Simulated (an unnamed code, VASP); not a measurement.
## RbRu2 in VASP and in the unnamed code

The input INCAR:

```
SYSTEM = RbRu2
PREC     = Accurate       ! precision mode
ENCUT    = 600            ! plane-wave cutoff, eV
EDIFF    = 1E-6           ! SCF threshold, eV
ISMEAR   = 0              ! smearing method
SIGMA    = 0.1            ! smearing width, eV
LREAL    = .FALSE.        ! projectors in reciprocal space
LASPH    = .TRUE.         ! aspherical terms in the spheres
NELM     = 80             ! most SCF steps
ALGO     = Normal         ! electronic algorithm
ISIF     = 3              ! what is computed and relaxed
LWAVE    = .FALSE.        ! write WAVECAR
LCHARG   = .FALSE.        ! write CHGCAR
GGA      = PE             ! functional
IBRION   = 2              ! ionic algorithm
NSW      = 90             ! ionic steps
EDIFFG   = -0.04          ! ionic threshold
```

File KPOINTS:

```
regular mesh
0
G
  6 6 2
  0 0 0
```

The input POSCAR:

```
RbRu2
1.0
    3.5508794900      0.0000000000      0.0000000000
   -1.7754397400      3.0751518400      0.0000000000
    0.0000000000      0.0000000000      7.5345754800
Rb Ru
1 2
Direct
    0.0000000000      0.0000000000      0.0000000000
    0.3333333300      0.6666666700      0.3703985600
    0.6666666700      0.3333333300      0.6296014400
```

Input for the unnamed code:

```yaml
crystal:
  lattice:
    - [3.55087949, 0.0, 0.0]
    - [-1.77543974, 3.07515184, 0.0]
    - [0.0, 0.0, 7.53457548]
  atoms:
    - { symbol: Rb, position: [0.0, 0.0, 0.0] }
    - { symbol: Ru, position: [0.33333333, 0.66666667, 0.37039856] }
    - { symbol: Ru, position: [0.66666667, 0.33333333, 0.62960144] }
basis:
  ecutwfc: 420
kpoints:
  mp_grid: { grid: [6, 6, 2] }
hamiltonian:
  xc: pbe
scf:
  occupations: { method: gaussian, width: 0.1 }
  lower_state_search: "off"
output:
  forces: true
  stress: true
  eigenvalues: true
relax:
  adjacent_minimum: "off"
  f_tol: 0.04
  max_steps: 70
  cell: { stress_tol: 0.4 }
```

Alike in both runs: task relaxation of cell and atoms; functional PBE; k mesh 6 × 6 × 2; occupations gaussian, width 0.1 eV; no spin polarisation.

|  | VASP | unnamed code |
| --- | --- | --- |
| version | VASP 6.6.1 | unnamed code |
| potentials or method | VASP PAW PBE potentials, release 64 (Rb_sv, Ru_pv), cutoff 600 eV | scalar-relativistic, plane waves, PAW |
| valence electrons in the cell | 37 | 41 |

```csv
,VASP,unnamed code,unnamed code less VASP
"gap on the k mesh at the Fermi level, each at its own relaxed structure (eV)",none,none,-
relaxed volume (Å³/atom),19.53,27.12,+7.591
relaxed cell length with the largest relative difference (Å),2.910,3.797,+0.8875
```

A gap of «none» marks a metal or a gap that the smearing closes. One of these differences is far larger than is usual between the two programs; its cause wasn't traced. VASP's potentials hold 37 valence electrons a cell and the unnamed code's 41, so a difference there can come from the potentials and not from the codes.

The k mesh is coarse, so the values compare programs but aren't converged. Noted on VASP's run: the volume moved by over 15 %.

Time and hardware:

|  | VASP | unnamed code |
| --- | --- | --- |
| wall time | not given | 10 s |
| run on | 1 core | 1 thread |
| processor | Intel Xeon Platinum 8488C (Sapphire Rapids) | Intel Xeon 6975P-C (Granite Rapids) |
| launch command | `mpirun -np 1 vasp_std > vasp.out` | `dft run input.yaml --threads 1 --pin off --max-ram 2048MiB --backend cpu --events-out ev --progress --plain --runs-dir out` |

Each run was timed once on a host shared with other jobs, which can slow it. The unnamed code's time covers its whole relaxation, of 10 steps. The unnamed code was a development build. These times show the scale of the cost.
